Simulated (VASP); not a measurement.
# GaSb (sol) (R3m) in VASP: notebook

The runs below take GaSb (sol) through single point, with PBEsol.

All numbers are computed with VASP 6.6.1; they aren't measurements. Logs are shortened: lines on timing, memory, paths and dates and some standing lists are left out, and cuts for length are marked.

## 1. The cell of the first run

It takes space group R3m (No. 160, trigonal). The conventional cell has a = 4.300 Å, b = 4.300 Å, c = 10.797 Å, α = 90.00°, β = 90.00°, γ = 120.00°. Ga (site symmetry 3m) has 4 Sb at 2.65 to 2.67 Å within 3.5 Å. Within 3.5 Å of Sb (site symmetry 3m) lie 4 Ga at 2.65 to 2.67 Å.

## 2. Single point, PBEsol (strained cell)

The input, INCAR:

```
SYSTEM = GaSb
PREC = Accurate
ENCUT = 500
EDIFF = 1E-6
ISMEAR = 0
SIGMA = 0.1
LREAL = .FALSE.
LASPH = .TRUE.
NELM = 120
ALGO = Normal
ISIF = 2
LWAVE = .FALSE.
LCHARG = .FALSE.
GGA = PS
NBANDS = 16
GGA_COMPAT = .FALSE.
```

The input, KPOINTS:

```
regular mesh
0
G
  12 12 12
  0 0 0
```

The input, POSCAR:

```
GaSb
1.0
    0.0509278407      3.0913199286      3.0913199286
    3.0913199286      0.0509278407      3.0913199286
    3.0913199286      3.0913199286      0.0509278407
Ga Sb
1 1
Direct
    0.0011531777      0.0011531777      0.0011531777
    0.2488468223      0.2488468223      0.2488468223
```

Potentials or basis: VASP PAW PBE potentials, release 64 (Ga_d, Sb).

The run is started by

```
cat potpaw_PBE.64/Ga_d/POTCAR potpaw_PBE.64/Sb/POTCAR > POTCAR
mpirun -np 1 vasp_std > vasp.out
```

OUTCAR:

```text
SYSTEM = GaSb
   PREC = Accurate
   ENCUT = 500
   EDIFF = 1E-6
   ISMEAR = 0
   LREAL = .FALSE.
   LASPH = .TRUE.
   NELM = 120
   ISIF = 2
   GGA = PS

 ion  position               nearest neighbor table
   1  0.001  0.001  0.001-   2 2.65   2 2.65   2 2.65   2 2.67
   2  0.249  0.249  0.249-   1 2.65   1 2.65   1 2.65   1 2.67

  LATTYP: Found a trigonal (rhomboedric) cell.
 ALAT       =     4.3720831930
 COS(alpha) =     0.5164043865

  Lattice vectors:

 A1 = (   0.0509278407,   3.0913199286,   3.0913199286)
 A2 = (   3.0913199286,   0.0509278407,   3.0913199286)
 A3 = (   3.0913199286,   3.0913199286,   0.0509278407)

Analysis of symmetry for initial positions (statically):
=====================================================================
 Subroutine PRICEL returns:
 Original cell was already a primitive cell.

 Routine SETGRP: Setting up the symmetry group for a
 trigonal (rhombohedral) supercell.

 Subroutine GETGRP returns: Found  6 space group operations
 (whereof  6 operations were pure point group operations)
 out of a pool of 12 trial point group operations.

The static configuration has the point symmetry C_3v.

Analysis of symmetry for dynamics (positions and initial velocities):
=====================================================================
 Subroutine PRICEL returns:
 Original cell was already a primitive cell.

 Routine SETGRP: Setting up the symmetry group for a
 trigonal (rhombohedral) supercell.

 Subroutine GETGRP returns: Found  6 space group operations
 (whereof  6 operations were pure point group operations)
 out of a pool of 12 trial point group operations.

The dynamic configuration has the point symmetry C_3v.

 Subroutine INISYM returns: Found  6 space group operations
 (whereof  6 operations are pure point group operations),
 and found     1 'primitive' translations

----------------------------------------------------------------------------------------

                                     Primitive cell

  volume of cell :      57.6230

  direct lattice vectors                    reciprocal lattice vectors
     0.050927841  3.091319929  3.091319929    -0.165796040  0.163108908  0.163108908
     3.091319929  0.050927841  3.091319929     0.163108908 -0.165796040  0.163108908
     3.091319929  3.091319929  0.050927841     0.163108908  0.163108908 -0.165796040

  length of vectors
     4.372083193  4.372083193  4.372083193     0.284072805  0.284072805  0.284072805

  position of ions in fractional coordinates (direct lattice)
     0.001153178  0.001153178  0.001153178
     0.248846822  0.248846822  0.248846822

  ion indices of the primitive-cell ions
   primitive index   ion index
                 1           1
                 2           2

----------------------------------------------------------------------------------------

 KPOINTS: regular mesh

Automatic generation of k-mesh.
 Grid dimensions read from file:
 generate k-points for:   12   12   12

 Generating k-lattice:

  Cartesian coordinates                     Fractional coordinates (reciprocal lattice)
    -0.013816337  0.013592409  0.013592409     0.083333333 -0.000000000 -0.000000000
     0.013592409 -0.013816337  0.013592409    -0.000000000  0.083333333 -0.000000000
     0.013592409  0.013592409 -0.013816337    -0.000000000 -0.000000000  0.083333333

  Length of vectors
     0.023672734  0.023672734  0.023672734

  Shift w.r.t. Gamma in fractional coordinates (k-lattice)
     0.000000000  0.000000000  0.000000000

 Subroutine IBZKPT returns following result:
 ===========================================

 Found    189 irreducible k-points:

 Following reciprocal coordinates:
            Coordinates               Weight
  0.000000  0.000000  0.000000      1.000000
  0.083333 -0.000000 -0.000000      6.000000
  0.166667  0.000000  0.000000      6.000000
  0.250000 -0.000000 -0.000000      6.000000
  0.333333  0.000000 -0.000000      6.000000
  0.416667  0.000000  0.000000      6.000000
[... 16 lines left out ...]
  0.500000  0.166667 -0.000000     12.000000
 -0.416667  0.166667 -0.000000     12.000000
 [... further k-points ...]
   k-points           NKPTS =    189   k-points in BZ     NKDIM =    189   number of bands    NBANDS=     16
   number of dos      NEDOS =    301   number of ions     NIONS =      2
   total plane-waves  NPLWV =  32768
   dimension x,y,z NGX =    32 NGY =   32 NGZ =   32
   dimension x,y,z NGXF=    64 NGYF=   64 NGZF=   64
   ions per type =               1   1
   NGX,Y,Z   is equivalent  to a cutoff of  12.17, 12.17, 12.17 a.u.
   NGXF,Y,Z  is equivalent  to a cutoff of  24.34, 24.34, 24.34 a.u.
 SYSTEM =  GaSb
   PREC   = accura    normal or accurate (medium, high low for compatibility)
   ISTART =      0    job   : 0-new  1-cont  2-samecut
   ICHARG =      2    charge: 1-file 2-atom 10-const
   ISPIN  =      1    spin polarized calculation?
   LNONCOLLINEAR =      F non collinear calculations
[... 108 lines left out ...]
  band No.  band energies     occupation
      1     -10.3413      2.00000
      2     -10.3112      2.00000
      3     -10.3107      2.00000
      4     -10.2708      2.00000
      5     -10.2695      2.00000
      6      -5.7497      2.00000
[... 8 lines left out ...]
     15      12.5999      0.00000
     16      12.8861      0.00000

 k-point     6 :       0.4167    0.0000    0.0000
  band No.  band energies     occupation
      1     -10.3464      2.00000
      2     -10.3097      2.00000
      3     -10.3090      2.00000
      4     -10.2706      2.00000
      5     -10.2690      2.00000
      6      -5.3390      2.00000
[... 8 lines left out ...]
     15      13.5749      0.00000
     16      13.8728      0.00000

 k-point     7 :       0.5000   -0.0000   -0.0000
  band No.  band energies     occupation
      1     -10.3483      2.00000
      2     -10.3091      2.00000
      3     -10.3084      2.00000
      4     -10.2704      2.00000
      5     -10.2687      2.00000
      6      -5.1487      2.00000
[... 8 lines left out ...]
     15      14.3661      0.00000
     16      14.7510      0.00000

 k-point     8 :       0.0833    0.0833    0.0000
  band No.  band energies     occupation
      1     -10.3228      2.00000
      2     -10.3178      2.00000
      3     -10.3178      2.00000
      4     -10.2707      2.00000
      5     -10.2698      2.00000
      6      -6.6992      2.00000
[... 8 lines left out ...]
     15      12.0359      0.00000
     16      13.3428      0.00000

 k-point     9 :       0.1667    0.0833    0.0000
  band No.  band energies     occupation
      1     -10.3273      2.00000
      2     -10.3161      2.00000
      3     -10.3156      2.00000
      4     -10.2713      2.00000
      5     -10.2696      2.00000
      6      -6.5344      2.00000
[... 8 lines left out ...]
     15      11.6916      0.00000
     16      12.9769      0.00000
[... 172 lines left out ...]
 k-point    19 :       0.1667    0.1667    0.0000
  band No.  band energies     occupation
      1     -10.3318      2.00000
      2     -10.3135      2.00000
      3     -10.3134      2.00000
      4     -10.2725      2.00000
      5     -10.2690      2.00000
      6      -6.4181      2.00000
[... 8 lines left out ...]
     15      12.0841      0.00000
     16      13.6086      0.00000

 k-point    20 :       0.2500    0.1667   -0.0000
  band No.  band energies     occupation
      1     -10.3376      2.00000
      2     -10.3111      2.00000
      3     -10.3104      2.00000
      4     -10.2735      2.00000
      5     -10.2687      2.00000
      6      -6.1677      2.00000
[... 8 lines left out ...]
     15      12.8914      0.00000
     16      13.5416      0.00000

 k-point    21 :       0.3333    0.1667   -0.0000
  band No.  band energies     occupation
      1     -10.3434      2.00000
      2     -10.3091      2.00000
      3     -10.3075      2.00000
      4     -10.2740      2.00000
      5     -10.2685      2.00000
      6      -5.8042      2.00000
[... 8 lines left out ...]
     15      13.2846      0.00000
     16      13.7690      0.00000

 k-point    22 :       0.4167    0.1667    0.0000
  band No.  band energies     occupation
      1     -10.3481      2.00000
      2     -10.3078      2.00000
      3     -10.3055      2.00000
      4     -10.2735      2.00000
      5     -10.2686      2.00000
      6      -5.3797      2.00000
[... 8 lines left out ...]
     15      13.6599      0.00000
     16      14.5064      0.00000

 k-point    23 :       0.5000    0.1667   -0.0000
  band No.  band energies     occupation
      1     -10.3508      2.00000
      2     -10.3071      2.00000
      3     -10.3047      2.00000
      4     -10.2724      2.00000
      5     -10.2692      2.00000
      6      -5.0225      2.00000
[... 8 lines left out ...]
     15      14.1385      0.00000
     16      14.6351      0.00000

 k-point    24 :      -0.4167    0.1667   -0.0000
  band No.  band energies     occupation
      1     -10.3509      2.00000
      2     -10.3071      2.00000
      3     -10.3052      2.00000
      4     -10.2713      2.00000
      5     -10.2701      2.00000
      6      -4.9566      2.00000
[... 8 lines left out ...]
     15      13.2500      0.00000
     16      13.7769      0.00000

 [... further k-points ...]
[... 5 lines left out ...]
  --------------------------------------------------------------------------------------
  -------------------------------------------------------------------------------------
  Total       -0.1428915     -0.1428915     -0.1428915     -0.2353647     -0.2353647     -0.2353647
  in kB       -3.9730238     -3.9730238     -3.9730238     -6.5441915     -6.5441915     -6.5441915
  external PRESSURE =      -3.9730238 kB  Pullay stress =       0.0000000 kB

 VOLUME and BASIS-vectors are now :
 -----------------------------------------------------------------------------
  energy-cutoff  :      500.00
  volume of cell :       57.62
      direct lattice vectors                 reciprocal lattice vectors
     0.050927841  3.091319929  3.091319929    -0.165796040  0.163108908  0.163108908
     3.091319929  0.050927841  3.091319929     0.163108908 -0.165796040  0.163108908
     3.091319929  3.091319929  0.050927841     0.163108908  0.163108908 -0.165796040

 POSITION                                       TOTAL-FORCE (eV/Angst)
 -----------------------------------------------------------------------------------
      0.00719      0.00719      0.00719        -0.001493     -0.001493     -0.001493
      1.55120      1.55120      1.55120         0.001493      0.001493      0.001493
 -----------------------------------------------------------------------------------
    total drift:                               -0.000325     -0.000325     -0.000324

  FREE ENERGIE OF THE ION-ELECTRON SYSTEM (eV)
  ---------------------------------------------------
  free  energy   TOTEN  =        -8.1486663621 eV

  energy  without entropy=       -8.1485350158  energy(sigma->0) =       -8.14860069
```

Run time: 84 s. Hardware: 1 thread of Intel Xeon 6975P-C, shared host; peak memory 0.31 GiB.

What came out:

- Free energy: -8.1487 eV
- Pressure: -0.4 GPa
- Band gap on the k mesh: zero (filled and empty bands touch)

Forces in eV/Å, atoms in the order of the input:
```
Ga  -0.001 -0.001 -0.001
Sb   0.001  0.001  0.001
```

Caveat: the cell differs from its parent crystal (strained cell); the PAW data sets were made with another functional, which shifts forces and pressure a little; spin-orbit coupling is left out, which moves the levels of the heavy elements.

## 3. Single point, PBEsol (strained cell)

Changes to INCAR since step 2:

```diff
@@ -12,4 +12,6 @@
 LWAVE = .FALSE.
-LCHARG = .FALSE.
+LCHARG = .TRUE.
 GGA = PS
+LELF = .TRUE.
+LVHAR = .TRUE.
 NBANDS = 16
```

KPOINTS is that of step 2.

The input, POSCAR:

```
GaSb
1.0
    0.0486498540      3.0924589219      3.0924589219
    3.0924589219      0.0486498540      3.0924589219
    3.0924589219      3.0924589219      0.0486498540
Ga Sb
1 1
Direct
    0.0010778669      0.0010778669      0.0010778669
    0.2489221331      0.2489221331      0.2489221331
```

Potentials or basis: VASP PAW PBE potentials, release 64 (Ga_d, Sb).

The run is started by

```
cat potpaw_PBE.64/Ga_d/POTCAR potpaw_PBE.64/Sb/POTCAR > POTCAR
mpirun -np 1 vasp_std > vasp.out
```

Run time: 81 s. Hardware: 1 thread of Intel Xeon 6975P-C, shared host; peak memory 0.31 GiB.

The run converged. Its results:

```
Free energy            : -8.1488 eV
Pressure               : -0.5 GPa
Band gap on the k mesh : zero (filled and empty bands touch)
```

Stress tensor (GPa, compression positive):
```
-0.51 -0.63 -0.63
-0.63 -0.51 -0.63
-0.63 -0.63 -0.51
```

Levels at points of the mesh, in eV from the Fermi level:
| k point | band 7 | band 8 | band 9 | band 10 | band 11 | band 12 |
| --- | --- | --- | --- | --- | --- | --- |
| (0.00, 0.00, 0.00) | -0.26 | -0.12 | -0.03 | -0.03 | 2.56 | 2.74 |
| (0.50, 0.00, 0.00) | -6.43 | -1.31 | -1.22 | 0.17 | 3.57 | 3.64 |
| (0.50, 0.50, 0.00) | -6.88 | -2.72 | -2.56 | 0.73 | 1.12 | 8.47 |
| (0.50, 0.50, 0.50) | -6.47 | -1.12 | -1.12 | 0.45 | 3.72 | 3.72 |

Caveat: the cell differs from its parent crystal (strained cell); the PAW data sets were made with another functional, which shifts forces and pressure a little; spin-orbit coupling is left out, which moves the levels of the heavy elements.

## 4. Single point, PBEsol (strained cell)

The input, INCAR:

```
SYSTEM = GaSb
PREC = Accurate
ENCUT = 500
EDIFF = 1E-6
ISMEAR = 0
SIGMA = 0.1
LREAL = .False.
LASPH = .True.
NELM = 120
ALGO = Normal
ISIF = 2
LWAVE = .False.
LCHARG = .True.
GGA = PS
LELF = .True.
LVHAR = .True.
NBANDS = 16
GGA_COMPAT = .False.
```

The input, KPOINTS:

```
regular mesh
0
Gamma
  12 12 12
  0 0 0
```

The input, POSCAR:

```
GaSb
1.0
    0.0481703137      3.0926986920      3.0926986920
    3.0926986920      0.0481703137      3.0926986920
    3.0926986920      3.0926986920      0.0481703137
Ga Sb
1 1
Direct
    0.0010778669      0.0010778669      0.0010778669
    0.2489221331      0.2489221331      0.2489221331
```

The run is started by

```
cat potpaw_PBE.64/Ga_d/POTCAR potpaw_PBE.64/Sb/POTCAR > POTCAR
mpirun -np 1 vasp_std > vasp.out
```

Wall time 89 s (1 thread of Intel Xeon 6975P-C, shared host); peak memory 0.31 GiB.

It converged, with:

| Property | Result |
| --- | --- |
| Free energy | -8.1488 eV |
| Pressure | -0.5 GPa |
| Band gap on the k mesh | zero (filled and empty bands touch) |

Stress tensor (GPa, compression positive):
```
-0.53 -0.62 -0.62
-0.62 -0.53 -0.62
-0.62 -0.62 -0.53
```

Levels at points of the mesh, in eV from the Fermi level:
| k point | band 6 | band 7 | band 8 | band 9 | band 10 | band 11 | band 12 | band 13 |
| --- | --- | --- | --- | --- | --- | --- | --- | --- |
| (0.00, 0.00, 0.00) | -11.53 | -0.26 | -0.13 | -0.03 | -0.03 | 2.56 | 2.74 | 2.74 |
| (0.50, 0.00, 0.00) | -9.89 | -6.43 | -1.31 | -1.22 | 0.17 | 3.57 | 3.64 | 6.20 |
| (0.50, 0.50, 0.00) | -9.10 | -6.87 | -2.72 | -2.56 | 0.73 | 1.12 | 8.47 | 8.51 |
| (0.50, 0.50, 0.50) | -10.01 | -6.46 | -1.12 | -1.12 | 0.45 | 3.72 | 3.72 | 6.35 |

Caveat: the cell differs from its parent crystal (strained cell); the PAW data sets were made with another functional, which shifts forces and pressure a little; spin-orbit coupling is left out, which moves the levels of the heavy elements.

## 5. Single point, PBEsol

This run uses another cell than the first one, of 28.89 Å³/atom, 1.003 times its volume.

The input, INCAR:

```
PREC = Accurate
ENCUT = 500
EDIFF = 1E-6
ISMEAR = 0
SIGMA = 0.01
LREAL = F
LASPH = T
NELM = 120
ALGO = Normal
ISIF = 2
LWAVE = F
LCHARG = T
GGA = PS
LELF = T
LVHAR = T
NBANDS = 16
GGA_COMPAT = F
```

The input, KPOINTS:

```
regular mesh
0
Gamma
  12 12 12
```

POSCAR is that of step 4.

The run is started by

```
cat potpaw_PBE.64/Ga_d/POTCAR potpaw_PBE.64/Sb/POTCAR > POTCAR
mpirun -np 1 vasp_std > vasp.out
```

Run time: 90 s. Hardware: 1 thread of Intel Xeon 6975P-C, shared host; peak memory 0.31 GiB.

It converged, with:

* Free energy: -8.1488 eV
* Pressure: -0.5 GPa
* Band gap on the k mesh: zero (filled and empty bands touch)

Stress tensor (GPa, compression positive):
```
-0.53 -0.62 -0.62
-0.62 -0.53 -0.62
-0.62 -0.62 -0.53
```

Levels at points of the mesh, in eV from the Fermi level:
| k point | band 5 | band 6 | band 7 | band 8 | band 9 | band 10 | band 11 | band 12 | band 13 | band 14 |
| --- | --- | --- | --- | --- | --- | --- | --- | --- | --- | --- |
| (0.00, 0.00, 0.00) | -14.99 | -11.50 | -0.24 | -0.10 | 0.00 | 0.00 | 2.59 | 2.77 | 2.77 | 5.56 |
| (0.50, 0.00, 0.00) | -14.99 | -9.86 | -6.40 | -1.28 | -1.19 | 0.19 | 3.59 | 3.66 | 6.23 | 9.05 |
| (0.50, 0.50, 0.00) | -14.99 | -9.08 | -6.85 | -2.70 | -2.53 | 0.76 | 1.15 | 8.49 | 8.53 | 9.85 |
| (0.50, 0.50, 0.50) | -14.99 | -9.98 | -6.44 | -1.10 | -1.10 | 0.48 | 3.75 | 3.75 | 6.38 | 9.01 |

Caveat: the PAW data sets were made with another functional, which shifts forces and pressure a little; spin-orbit coupling is left out, which moves the levels of the heavy elements.

## 6. Single point, PBEsol

This run uses another cell than the first one, of 28.89 Å³/atom, 1.003 times its volume.

The input, INCAR:

```
SYSTEM = GaSb
PREC = Accurate
ENCUT = 500
EDIFF = 1E-6
ISMEAR = 0
SIGMA = 0.01
LREAL = .FALSE.
LASPH = .TRUE.
NELM = 120
ALGO = Normal
ISIF = 2
LWAVE = .FALSE.
LCHARG = .FALSE.
GGA = PS
NBANDS = 16
GGA_COMPAT = .FALSE.
```

The input, KPOINTS:

```
Automatic mesh
0
G
  12 12 12
  0 0 0
```

POSCAR is that of step 5.

Potentials or basis: VASP PAW PBE potentials, release 64 (Ga_d, Sb).

The run is started by

```
cat potpaw_PBE.64/Ga_d/POTCAR potpaw_PBE.64/Sb/POTCAR > POTCAR
mpirun -np 1 vasp_std > vasp.out
```

Run time: 83 s. Hardware: 1 thread of Intel Xeon 6975P-C, shared host; peak memory 0.31 GiB.

Results (log left out):

* Free energy: -8.1488 eV
* Pressure: -0.5 GPa
* Band gap on the k mesh: zero (filled and empty bands touch)

Stress tensor (GPa, compression positive):
```
-0.53 -0.62 -0.62
-0.62 -0.53 -0.62
-0.62 -0.62 -0.53
```

Levels at points of the mesh, in eV from the Fermi level:
```tsv
k point	band 7	band 8	band 9	band 10	band 11	band 12
(0.00, 0.00, 0.00)	-0.24	-0.10	0.00	0.00	2.59	2.77
(0.50, 0.00, 0.00)	-6.40	-1.28	-1.19	0.19	3.59	3.66
(0.50, 0.50, 0.00)	-6.85	-2.70	-2.53	0.76	1.15	8.49
(0.50, 0.50, 0.50)	-6.44	-1.10	-1.10	0.48	3.75	3.75
```

Caveat: the PAW data sets were made with another functional, which shifts forces and pressure a little; spin-orbit coupling is left out, which moves the levels of the heavy elements.

## 7. Summary

```csv
cell,smearing,gap on the mesh (eV),pressure (GPa)
"a = 4.372 Å, angles 58.9°, 2 atoms",gaussian 0.1 eV,none,-0.4
"a = 4.374 Å, angles 59.0°, 2 atoms",gaussian 0.1 eV,none,-0.5
"a = 4.374 Å, angles 59.0°, 2 atoms",gaussian 0.01 eV,none,-0.5
```

Alike in all rows: task single point; level PBEsol; potentials or basis VASP PAW PBE potentials, release 64 (Ga_d, Sb); no spin polarisation; k mesh 12 × 12 × 12; cutoff (eV) 500.

Caveats: the PAW data sets were made with another functional, which shifts forces and pressure a little; spin-orbit coupling is left out, which moves the levels of the heavy elements.

Total energies depend on the potentials used, so only differences within one code and one set of settings carry meaning.
